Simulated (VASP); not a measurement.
Set up this calculation in VASP 6.6.1, as the native input.

* Task: relaxation of cell and atoms
* Functional: PBE
* Potentials or basis: VASP PAW PBE potentials, release 64 (In_d, O, Cd)
* Cutoff: 600 eV
* k mesh: 5 × 5 × 5
* Occupations: fermi-dirac, width 0.1 eV
* Spin: no spin polarisation
* Target pressure: 20 GPa
* Dipole correction: no
* Further INCAR settings: ALGO = Normal; EDIFF = 1e-07; IBRION = 2; EDIFFG = -0.03; NSW = 100; ISIF = 3

The structure of CdIn2O4 lies in POSCAR:

```
CdIn2O4
1.0
    0.0000000000      4.5892980000      4.5892980000
    4.5892980000      0.0000000000      4.5892980000
    4.5892980000      4.5892980000      0.0000000000
In O Cd
4 8 2
Direct
    0.6250000000      0.6250000000      0.6250000000
    0.1250000000      0.6250000000      0.6250000000
    0.6250000000      0.6250000000      0.1250000000
    0.6250000000      0.1250000000      0.6250000000
    0.8650000000      0.8650000000      0.8650000000
    0.8450000000      0.3850000000      0.3850000000
    0.8650000000      0.8650000000      0.4050000000
    0.3850000000      0.8450000000      0.3850000000
    0.4050000000      0.8650000000      0.8650000000
    0.3850000000      0.3850000000      0.3850000000
    0.8650000000      0.4050000000      0.8650000000
    0.3850000000      0.3850000000      0.8450000000
    0.0000000000      0.0000000000      0.0000000000
    0.2500000000      0.2500000000      0.2500000000
```

The input as run:

INCAR

```
ALGO = Normal
EDIFF = 1E-7
EDIFFG = -0.03
ENCUT = 600
GGA = PE
GGA_COMPAT = False
IBRION = 2
ISIF = 3
ISMEAR = -1
LASPH = True
LCHARG = False
LREAL = False
LWAVE = False
NELM = 120
NELMIN = 4
NSW = 100
PREC = Accurate
PSTRESS = 200.0
SIGMA = 0.1
```

KPOINTS

```
k-points
0
Gamma
  5 5 5
```

Potentials or basis: VASP PAW PBE potentials, release 64 (In_d, O, Cd).

Run with:

```bash
$ cat potpaw_PBE.64/In_d/POTCAR potpaw_PBE.64/O/POTCAR potpaw_PBE.64/Cd/POTCAR > POTCAR
$ mpirun -np 1 vasp_std > vasp.out
```

Results of the run:

```json
{
 "Relaxed volume": "12.87 Å³/atom",
 "Relaxed cell": "a = 6.339 Å, b = 6.339 Å, c = 6.339 Å, α = 60.00°, β = 60.00°, γ = 60.00°",
 "Space group after relaxing (to 0.1 Å)": "Fd-3m (No. 227)",
 "Energy change on relaxing (the run minimises the enthalpy)": "+66.4 meV/atom",
 "Ionic steps": "9",
 "Pressure after relaxing": "20.0 GPa",
 "Band gap on the k mesh": "1.38 eV (least direct gap 1.43 eV)"
}
```

Caveat: the cell is relaxed towards a set pressure, so the run minimises the enthalpy, not the energy; spin-orbit coupling is left out, which moves the levels of the heavy elements; an odd mesh through Γ misses points on the zone boundary, where band edges can lie.

It took 37 min on 1 thread of Oxide Virtual Turin-like Processor, on a shared host, peak memory 0.5 GiB.
